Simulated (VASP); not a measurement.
Input of a VASP 6.6.1 run:

INCAR

```
SYSTEM = Mn
PREC     = Accurate       ! precision mode
ENCUT    = 520            ! plane-wave cutoff, eV
EDIFF    = 1E-6           ! SCF threshold, eV
ISMEAR   = -1             ! smearing method
SIGMA    = 0.05           ! smearing width, eV
LREAL    = .FALSE.        ! projectors in reciprocal space
LASPH    = .TRUE.         ! aspherical terms in the spheres
NELM     = 150            ! most SCF steps
ALGO     = Normal         ! electronic algorithm
ISIF     = 2              ! what is computed and relaxed
LWAVE    = .FALSE.        ! write WAVECAR
LCHARG   = .TRUE.         ! write CHGCAR
ISPIN    = 2              ! spin polarisation
MAGMOM   = -1.53 1.53     ! initial moments
LORBIT   = 11             ! projections on sites
LMAXMIX  = 4              ! l up to which the mixer works
GGA      = B5             ! functional
ALDAX    = 1.0          
AGGAX    = 1.0          
AGGAC    = 1.0          
ALDAC    = 0.0          
LELF     = .TRUE.         ! ELF
LVHAR    = .TRUE.       
NBANDS   = 24             ! bands
```

File KPOINTS:

```
Automatic mesh
0
G
  12 12 12
  0 0 0
```

Contents of POSCAR:

```
Mn
1.0
    0.0000000000      2.5405728905      2.5405728905
    2.5405728905      0.0000000000      2.5405728905
    2.5405728905      2.5405728905      0.0000000000
Mn
2
Direct
    0.1250000000      0.1250000000      0.1250000000
    0.8750000000      0.8750000000      0.8750000000
```

Potentials or basis: VASP PAW PBE potentials, release 64 (Mn_pv).

The run is started by

```console
$ cat potpaw_PBE.64/Mn_pv/POTCAR > POTCAR
$ mpirun -np 1 vasp_std > vasp.out
```

Task: Predict the net moment.

Result: 0.00 μB per cell.

Task: What does it give for the pressure?

Result: 4.8 GPa.

Task: Predict the band gap on the k mesh.

Result: Zero (filled and empty bands overlap).

Caveat: the cell stands under pressure; the antiferromagnetic order is the one typed at the start, and another may lie lower; the PAW data sets were made with another functional, which shifts forces and pressure a little.

Run time: the BLYP single point behind this (2 atoms in its input) took 61 s on one MPI rank of Intel Xeon 6975P-C (Granite Rapids). The host was shared, so the time is rough.
